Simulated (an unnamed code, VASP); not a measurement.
## Two plane-wave programs on Si2Mo

```xyz
3
Lattice="-1.5950 1.5950 3.9107 1.5950 -1.5950 3.9107 1.5950 1.5950 -3.9107" Properties=species:S:1:pos:R:3 pbc="T T T"
Si    0.2210   -0.2210    2.6206
Si    0.2210   -0.2210    5.2008
Mo    0.0000    0.0000    0.0000
```

Change from the starting cell: all Si atoms moved +0.312 Å, as atom 1 along Cartesian [1 -1 0].

Alike in both runs: task single point; functional PBEsol; k mesh 20 × 20 × 20; occupations gaussian, width 0.15 eV; no spin polarisation.

```csv
,VASP,unnamed code
version,VASP 6.6.1,unnamed code
potentials or method,"VASP PAW PBE potentials, release 64 (Si, Mo_sv)","scalar-relativistic, plane waves, PAW"
plane-wave cutoff (eV),520,420
valence electrons in the cell,22,22
```

|  | VASP | unnamed code | unnamed code less VASP |
| --- | --- | --- | --- |
| gap on the k mesh at the Fermi level (eV) | none | none | - |
| pressure (GPa) | 7.7 | 7.3 | -0.44 |
| traceless stress, the component that is largest in VASP (GPa) | -9.09 | -9.00 | +0.082 |
| rms of the force components (eV/Å) | 1.647 | 1.631 | -0.0165 |

VASP's potentials were made for PBE, not for PBEsol. Atom by atom the forces differ by 0.017 eV/Å (rms over components). A gap of «none» marks a metal or a gap that the smearing closes.

Time and hardware:

- unnamed code: 42 s of wall time on 1 thread of an Intel Xeon Platinum 8488C (Sapphire Rapids), started by `dft run input.yaml --threads 1 --pin off --max-ram 2560MiB --backend cpu --events-out ev --progress --plain --runs-dir out`.

Each time is that of a single run on a shared host, so it is rough. A run may also have computed things that aren't shown. The unnamed code was a development build.
